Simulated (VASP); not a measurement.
# InSe (P3m1) in VASP: a series of runs

InSe is run at these levels: LDA; tasks: single point.

Program: VASP 6.6.1. These are calculated values, not measurements. Logs are shortened: lines on timing, memory, paths and dates and some standing lists are left out, and cuts for length are marked.

### 1 The cell of the first run

It takes space group P3m1 (No. 156, trigonal). The conventional cell has a = 4.000 Å, b = 4.000 Å, c = 26.450 Å, α = 90.00°, β = 90.00°, γ = 120.00°. Within 3.5 Å of In (site symmetry 3m) lie 3 Se at 2.64 Å and 1 In at 2.80 Å. In (site symmetry 3m) has 3 Se at 2.64 Å and 1 In at 2.80 Å within 3.5 Å. Within 3.5 Å of In (site symmetry 3m) lie 3 Se at 2.64 Å and 1 In at 2.80 Å. Within 3.5 Å of In (site symmetry 3m) lie 3 Se at 2.64 Å and 1 In at 2.80 Å. In (site symmetry 3m) has 3 Se at 2.64 Å and 1 In at 2.80 Å within 3.5 Å. Within 3.5 Å of In (site symmetry 3m) lie 3 Se at 2.64 Å and 1 In at 2.80 Å. Se (site symmetry 3m) has 3 In at 2.64 Å within 3.5 Å. Se (site symmetry 3m) has 3 In at 2.64 Å within 3.5 Å.

### 2 Single point, LDA (the distance across one plane changed)

INCAR

```
SYSTEM = InSe
PREC     = Accurate       ! precision mode
ENCUT    = 520            ! plane-wave cutoff, eV
EDIFF    = 1E-6           ! SCF threshold, eV
ISMEAR   = 0              ! smearing method
SIGMA    = 0.03           ! smearing width, eV
LREAL    = .FALSE.        ! projectors in reciprocal space
LASPH    = .TRUE.         ! aspherical terms in the spheres
NELM     = 80             ! most SCF steps
ALGO     = Normal         ! electronic algorithm
ISIF     = 2              ! what is computed and relaxed
LWAVE    = .FALSE.        ! write WAVECAR
LCHARG   = .FALSE.        ! write CHGCAR
GGA      = CA             ! functional
NBANDS   = 69             ! bands
```

KPOINTS

```
Automatic mesh
0
G
  10 10 2
  0 0 0
```

POSCAR

```
InSe
1.0
   -1.9999996503     -3.4641010095      0.0000000000
    1.9999996503     -3.4641010095      0.0000000000
    0.0000000000      0.0000000000     26.4500100000
In Se
6 6
Direct
    0.0000000000      0.0000000000      0.7331715668
    0.3333333333      0.3333333333      0.1043120692
    0.6666666667      0.6666666667      0.4187418180
    1.0000000000      1.0000000000      0.8390086202
    0.3333333333      0.3333333333      0.2101491226
    0.6666666667      0.6666666667      0.5245788714
    1.0000000000      1.0000000000      0.3704768515
    0.3333333333      0.3333333333      0.6849066003
    0.6666666667      0.6666666667      0.0560471027
    1.0000000000      1.0000000000      0.5728123949
    0.3333333333      0.3333333333      0.8872421437
    0.6666666667      0.6666666667      0.2583826461
```

Potentials or basis: VASP PAW LDA potentials, release 64 (In_d, Se).

Run with:

```sh
cat potpaw_LDA.64/In_d/POTCAR potpaw_LDA.64/Se/POTCAR > POTCAR
mpirun -np 1 vasp_std > vasp.out
```

OUTCAR:

```text
SYSTEM = InSe
   PREC = Accurate
   ENCUT = 520
   EDIFF = 1E-6
   ISMEAR = 0
   LREAL = .FALSE.
   LASPH = .TRUE.
   NELM = 80
   ISIF = 2
   GGA = CA

 ion  position               nearest neighbor table
   1  0.000  0.000  0.733-   8 2.64   8 2.64   8 2.64   4 2.80
   2  0.333  0.333  0.104-   9 2.64   9 2.64   9 2.64   5 2.80
   3  0.667  0.667  0.419-   7 2.64   7 2.64   7 2.64   6 2.80
   4  0.000  0.000  0.839-  11 2.64  11 2.64  11 2.64   1 2.80
   5  0.333  0.333  0.210-  12 2.64  12 2.64  12 2.64   2 2.80
   6  0.667  0.667  0.525-  10 2.64  10 2.64  10 2.64   3 2.80
   7  0.000  0.000  0.370-   3 2.64   3 2.64   3 2.64
   8  0.333  0.333  0.685-   1 2.64   1 2.64   1 2.64
   9  0.667  0.667  0.056-   2 2.64   2 2.64   2 2.64
  10  0.000  0.000  0.573-   6 2.64   6 2.64   6 2.64
  11  0.333  0.333  0.887-   4 2.64   4 2.64   4 2.64
  12  0.667  0.667  0.258-   5 2.64   5 2.64   5 2.64

  LATTYP: Found a hexagonal cell.
 ALAT       =     3.9999993007
 C/A-ratio  =     6.6125036561

  Lattice vectors:

 A1 = (  -1.9999996503,   3.4641010095,   0.0000000000)
 A2 = (  -1.9999996503,  -3.4641010095,   0.0000000000)
 A3 = (   0.0000000000,   0.0000000000,  26.4500100000)

Analysis of symmetry for initial positions (statically):
=====================================================================
 Subroutine PRICEL returns:
 Original cell was already a primitive cell.

 Routine SETGRP: Setting up the symmetry group for a
 hexagonal supercell.

 Subroutine GETGRP returns: Found  6 space group operations
 (whereof  6 operations were pure point group operations)
 out of a pool of 24 trial point group operations.

The static configuration has the point symmetry C_3v.

Analysis of symmetry for dynamics (positions and initial velocities):
=====================================================================
 Subroutine PRICEL returns:
 Original cell was already a primitive cell.

 Routine SETGRP: Setting up the symmetry group for a
 hexagonal supercell.

 Subroutine GETGRP returns: Found  6 space group operations
 (whereof  6 operations were pure point group operations)
 out of a pool of 24 trial point group operations.

The dynamic configuration has the point symmetry C_3v.

 Subroutine INISYM returns: Found  6 space group operations
 (whereof  6 operations are pure point group operations),
[... 125 lines left out ...]
   TEBEG  =    0.0;   TEEND  =   0.0 temperature during run
   PSTRESS=    0.0 pullay stress
   NELECT =     114.0000    total number of electrons
   NUPDOWN=      -1.0000    fix difference up-down
   EMIN   =  10.00;   EMAX   =-10.00  energy-range for DOS
   EFERMI =   0.00;   METHOD = LEGACY
   ISMEAR =     0;   SIGMA  =   0.03  broadening in eV -4-tet -1-fermi 0-gaus
   EFERMI_NEDOS =   21; number of points for ismear=-14 and -15
   IALGO  =     38    algorithm
   IMIX   =      4    mixing-type and parameters
     AMIX     =   0.40;   BMIX     =  1.00
     AMIX_MAG =   1.60;   BMIX_MAG =  1.00
  volume/ion in A,a.u.               =      30.54       206.11
  Fermi-wavevector in a.u.,A,eV,Ry     =   1.109220  2.096122 16.740186  1.230369
  Thomas-Fermi vector in A             =   2.245757
   LORBIT       =      0    0 simple, 1 ext, 2 COOP (PROOUT), +10 PAW based schemes
   GGA     = CA    functional components
   LHFCALC =     F    Hartree Fock is set to
   AEXX    =    0.0000 exact exchange contribution
   IVDW    =     0    specifies the selected vdW correction
   LEPSILON=     F    determine dielectric tensor
   LRPA    =     F    only Hartree local field effects (RPA)
 non-spin polarized calculation
 Gauss-broadening in eV      SIGMA  =   0.03
  energy-cutoff  :      520.00
  volume of cell :      366.50
 maximum number of plane-waves:      9950
 NGX is ok and might be reduce to    30

 number of electron     113.9999968 magnetization

 Free energy of the ion-electron system (eV)
  ---------------------------------------------------
  ext. energy  EPLUGINS =         0.00000000
  ---------------------------------------------------
  free energy    TOTEN  =       -49.84852191 eV

  energy without entropy =      -49.84852191  energy(sigma->0) =      -49.84852191

 E-fermi :   3.5282     XC(G=0):  -8.9847

 val. band max:        3.3501565895   @ k =   0.1000   0.0000   0.5000
 cond. band min:       3.8683293777   @ k =   0.0000   0.0000   0.5000
 fundamental gap:      0.5181727882
 Fermi energy:         3.5281531282

 k-point     1 :       0.0000    0.0000    0.0000
  band No.  band energies     occupation
      1     -11.2272      2.00000
      2     -11.2172      2.00000
      3     -11.2078      2.00000
      4     -11.0413      2.00000
      5     -11.0413      2.00000
      6     -11.0321      2.00000
[... 1717 lines left out ...]
     68       7.4477      0.00000
     69       7.5864      0.00000

 [... further k-points ...]

------------------------ aborting loop because EDIFF is reached ----------------------------------------

  FORCE on cell =-STRESS in cart. coord.  units (eV):
  Direction    XX          YY          ZZ          XY          YZ          ZX
  --------------------------------------------------------------------------------------
  -------------------------------------------------------------------------------------
  Total       -2.5871465     -2.5871465     -4.1415639      0.0000000      0.0000000      0.0000000
  in kB      -11.3098100    -11.3098100    -18.1050050      0.0000000      0.0000000      0.0000000
  external PRESSURE =     -13.5748750 kB  Pullay stress =       0.0000000 kB

 VOLUME and BASIS-vectors are now :
 -----------------------------------------------------------------------------
  energy-cutoff  :      520.00
  volume of cell :      366.50
      direct lattice vectors                 reciprocal lattice vectors
    -1.999999650 -3.464101010  0.000000000    -0.250000044 -0.144337593  0.000000000
     1.999999650 -3.464101010  0.000000000     0.250000044 -0.144337593  0.000000000
     0.000000000  0.000000000 26.450010000     0.000000000  0.000000000  0.037807169

 POSITION                                       TOTAL-FORCE (eV/Angst)
 -----------------------------------------------------------------------------------
      0.00000      0.00000     19.39240        -0.000000     -0.000000      0.124659
      0.00000     -2.30940      2.75906        -0.000000     -0.000000      0.097619
      0.00000     -4.61880     11.07573        -0.000000      0.000000      0.115560
      0.00000      0.00000     22.19179         0.000000      0.000000     -0.101262
      0.00000     -2.30940      5.55845         0.000000     -0.000000     -0.125714
      0.00000     -4.61880     13.87512         0.000000     -0.000000     -0.114737
      0.00000      0.00000      9.79912        -0.000000     -0.000000      0.106399
      0.00000     -2.30940     18.11579         0.000000     -0.000000      0.103110
      0.00000     -4.61880      1.48245         0.000000      0.000000      0.139247
      0.00000      0.00000     15.15089         0.000000     -0.000000     -0.106833
      0.00000     -2.30940     23.46756         0.000000     -0.000000     -0.134768
      0.00000     -4.61880      6.83422         0.000000      0.000000     -0.103279
 -----------------------------------------------------------------------------------
    total drift:                                0.000000      0.000001      0.000952

  FREE ENERGIE OF THE ION-ELECTRON SYSTEM (eV)
  ---------------------------------------------------
  free  energy   TOTEN  =       -49.8485219060 eV

  energy  without entropy=      -49.8485219060  energy(sigma->0) =      -49.84852191
```

stdout:

```text
POSCAR found type information on POSCAR InSe
 POSCAR found :  2 types and      12 ions
 scaLAPACK will be used
 LDA part: xc-table for (Slater(with rela. corr.)+CA(PZ))
 , standard interpolation
 POSCAR, INCAR and KPOINTS ok, starting setup
 FFT: planning ... GRIDC
 FFT: planning ... GRID_SOFT
 FFT: planning ... GRID
 WAVECAR not read
 entering main loop
```

Wall time 19 min (1 thread of Oxide Virtual Turin-like, shared host); peak memory 0.64 GiB.

What came out:

- Free energy: -49.8485 eV
- Pressure: -1.4 GPa
- Largest force: 0.139 eV/Å
- Band gap on the k mesh: 0.52 eV (least direct gap 0.53 eV)

Forces in eV/Å, atoms in the order of the input:
```
In   0.000  0.000  0.125
In   0.000  0.000  0.098
In   0.000  0.000  0.116
In   0.000  0.000 -0.101
In   0.000  0.000 -0.126
In   0.000  0.000 -0.115
Se   0.000  0.000  0.106
Se   0.000  0.000  0.103
Se   0.000  0.000  0.139
Se   0.000  0.000 -0.107
Se   0.000  0.000 -0.135
Se   0.000  0.000 -0.103
```

Caveat: the cell differs from its parent crystal (the distance across one plane changed); spin-orbit coupling is left out, which moves the levels of the heavy elements. A k mesh can miss the band edges.

### 3 Single point, LDA (the distance across one plane changed)

INCAR

```
ALGO = Normal
EDIFF = 1E-6
ENCUT = 520
GGA = CA
ISIF = 2
ISMEAR = 0
LASPH = True
LCHARG = False
LREAL = False
LWAVE = False
NBANDS = 69
NELM = 100
PREC = Accurate
SIGMA = 0.03
```

KPOINTS

```
k-points
0
Gamma
  10 10 2
```

POSCAR

```
InSe
1.0
   -1.9999996503     -3.4641010095      0.0000000000
    1.9999996503     -3.4641010095      0.0000000000
    0.0000000000      0.0000000000     29.4500100000
In Se
6 6
Direct
    0.0000000000      0.0000000000      0.6584851846
    0.3333333333      0.3333333333      0.0936860555
    0.6666666667      0.6666666667      0.3760856201
    1.0000000000      1.0000000000      0.7535408781
    0.3333333333      0.3333333333      0.1887417490
    0.6666666667      0.6666666667      0.4711413135
    1.0000000000      1.0000000000      0.3327372869
    0.3333333333      0.3333333333      0.6151368515
    0.6666666667      0.6666666667      0.0503377224
    1.0000000000      1.0000000000      0.5144614067
    0.3333333333      0.3333333333      0.7968609713
    0.6666666667      0.6666666667      0.2320618422
```

Potentials or basis: VASP PAW LDA potentials, release 64 (In_d, Se).

Run with:

```sh
cat potpaw_LDA.64/In_d/POTCAR potpaw_LDA.64/Se/POTCAR > POTCAR
mpirun -np 1 vasp_std > vasp.out
```

OUTCAR:

```text
EDIFF = 1E-6
   ENCUT = 520
   GGA = CA
   ISIF = 2
   ISMEAR = 0
   LASPH = True
   LREAL = False
   NELM = 100
   PREC = Accurate

 ion  position               nearest neighbor table
   1  0.000  0.000  0.658-   8 2.64   8 2.64   8 2.64   4 2.80
   2  0.333  0.333  0.094-   9 2.64   9 2.64   9 2.64   5 2.80
   3  0.667  0.667  0.376-   7 2.64   7 2.64   7 2.64   6 2.80
   4  0.000  0.000  0.754-  11 2.64  11 2.64  11 2.64   1 2.80
   5  0.333  0.333  0.189-  12 2.64  12 2.64  12 2.64   2 2.80
   6  0.667  0.667  0.471-  10 2.64  10 2.64  10 2.64   3 2.80
   7  0.000  0.000  0.333-   3 2.64   3 2.64   3 2.64
   8  0.333  0.333  0.615-   1 2.64   1 2.64   1 2.64
   9  0.667  0.667  0.050-   2 2.64   2 2.64   2 2.64
  10  0.000  0.000  0.514-   6 2.64   6 2.64   6 2.64
  11  0.333  0.333  0.797-   4 2.64   4 2.64   4 2.64
  12  0.667  0.667  0.232-   5 2.64   5 2.64   5 2.64

  LATTYP: Found a hexagonal cell.
 ALAT       =     3.9999993007
 C/A-ratio  =     7.3625037872

  Lattice vectors:
[... 212 lines left out ...]
      4     -11.9485      2.00000
      5     -11.9485      2.00000
      6     -11.9401      2.00000
[... 1717 lines left out ...]
     68       6.5232      0.00000
     69       6.5955      0.00000

 [... further k-points ...]

------------------------ aborting loop because EDIFF is reached ----------------------------------------

  FORCE on cell =-STRESS in cart. coord.  units (eV):
  Direction    XX          YY          ZZ          XY          YZ          ZX
  --------------------------------------------------------------------------------------
  -------------------------------------------------------------------------------------
  Total       -2.5975567     -2.5975567     -3.9394739      0.0000000     -0.0000000      0.0000000
  in kB      -10.1985802    -10.1985802    -15.4672426      0.0000000     -0.0000000      0.0000000
  external PRESSURE =     -11.9548010 kB  Pullay stress =       0.0000000 kB

 VOLUME and BASIS-vectors are now :
 -----------------------------------------------------------------------------
  energy-cutoff  :      520.00
  volume of cell :      408.07
      direct lattice vectors                 reciprocal lattice vectors
    -1.999999650 -3.464101010  0.000000000    -0.250000044 -0.144337593  0.000000000
     1.999999650 -3.464101010  0.000000000     0.250000044 -0.144337593  0.000000000
     0.000000000  0.000000000 29.450010000     0.000000000  0.000000000  0.033955846

 POSITION                                       TOTAL-FORCE (eV/Angst)
 -----------------------------------------------------------------------------------
      0.00000      0.00000     19.39240        -0.000000      0.000000      0.126056
      0.00000     -2.30940      2.75906        -0.000000      0.000000      0.104810
      0.00000     -4.61880     11.07573         0.000000     -0.000000      0.115459
      0.00000      0.00000     22.19179         0.000000     -0.000000     -0.108516
      0.00000     -2.30940      5.55845         0.000000      0.000000     -0.126795
      0.00000     -4.61880     13.87512        -0.000000      0.000000     -0.114731
      0.00000      0.00000      9.79912        -0.000000     -0.000000      0.106236
      0.00000     -2.30940     18.11579         0.000000      0.000000      0.103341
      0.00000     -4.61880      1.48245         0.000000     -0.000000      0.175302
      0.00000      0.00000     15.15089        -0.000000     -0.000000     -0.106715
      0.00000     -2.30940     23.46756         0.000000      0.000000     -0.171503
      0.00000     -4.61880      6.83422         0.000000      0.000000     -0.102942
 -----------------------------------------------------------------------------------
    total drift:                                0.000000      0.000001     -0.000050

  FREE ENERGIE OF THE ION-ELECTRON SYSTEM (eV)
  ---------------------------------------------------
  free  energy   TOTEN  =       -49.8202568643 eV

  energy  without entropy=      -49.8202568643  energy(sigma->0) =      -49.82025686
```

OSZICAR:

```text
N       E                     dE             d eps       ncg     rms          rms(c)
DAV:   1     0.122276285427E+04    0.12228E+04   -0.49391E+04  3888   0.176E+03
DAV:   2     0.167445195031E+03   -0.10553E+04   -0.10257E+04  3872   0.465E+02
DAV:   3    -0.336156000998E+02   -0.20106E+03   -0.19303E+03  4560   0.214E+02
DAV:   4    -0.505630498625E+02   -0.16947E+02   -0.16755E+02  4672   0.599E+01
DAV:   5    -0.512914304459E+02   -0.72838E+00   -0.72648E+00  4731   0.126E+01    0.137E+01
DAV:   6    -0.499526915517E+02    0.13387E+01   -0.21505E+00  5152   0.162E+01    0.727E+00
DAV:   7    -0.498411708081E+02    0.11152E+00   -0.14551E+00  5766   0.613E+00    0.183E+00
DAV:   8    -0.498226934787E+02    0.18477E-01   -0.16127E-01  5785   0.374E+00    0.147E+00
DAV:   9    -0.498224646358E+02    0.22884E-03   -0.38218E-02  4995   0.846E-01    0.642E-01
DAV:  10    -0.498199744802E+02    0.24902E-02   -0.58149E-03  5150   0.766E-01    0.196E-01
DAV:  11    -0.498200686601E+02   -0.94180E-04   -0.17569E-03  5062   0.208E-01    0.444E-02
DAV:  12    -0.498201099270E+02   -0.41267E-04   -0.16823E-04  5857   0.938E-02    0.474E-02
DAV:  13    -0.498201647231E+02   -0.54796E-04   -0.21010E-05  5118   0.207E-02    0.916E-03
DAV:  14    -0.498202017010E+02   -0.36978E-04   -0.59025E-06  3414   0.202E-02    0.568E-03
DAV:  15    -0.498202381644E+02   -0.36463E-04   -0.86082E-06  3397   0.101E-02    0.344E-03
DAV:  16    -0.498202494285E+02   -0.11264E-04   -0.19270E-06  3283   0.114E-02    0.233E-03
DAV:  17    -0.498202561746E+02   -0.67461E-05   -0.21016E-06  3123   0.593E-03    0.140E-03
DAV:  18    -0.498202568643E+02   -0.68966E-06   -0.43166E-07  2913   0.337E-03
   1 F= -.49820257E+02 E0= -.49820257E+02  d E =-.972318E-16
```

It took 16 min on 1 thread of Oxide Virtual Turin-like, shared host; peak memory 0.7 GiB.

What came out:

```yaml
Free_energy: -49.8203 eV
Pressure: -1.2 GPa
Largest_force: 0.175 eV/Å
Band_gap_on_the_k_mesh: 0.67 eV (least direct gap 0.74 eV)
```

Forces on the atoms (eV/Å):
```
In   0.000  0.000  0.126
In   0.000  0.000  0.105
In   0.000  0.000  0.115
In   0.000  0.000 -0.109
In   0.000  0.000 -0.127
In   0.000  0.000 -0.115
Se   0.000  0.000  0.106
Se   0.000  0.000  0.103
Se   0.000  0.000  0.175
Se   0.000  0.000 -0.107
Se   0.000  0.000 -0.172
Se   0.000  0.000 -0.103
```

Caveat: the cell differs from its parent crystal (the distance across one plane changed); spin-orbit coupling is left out, which moves the levels of the heavy elements. A k mesh can miss the band edges.
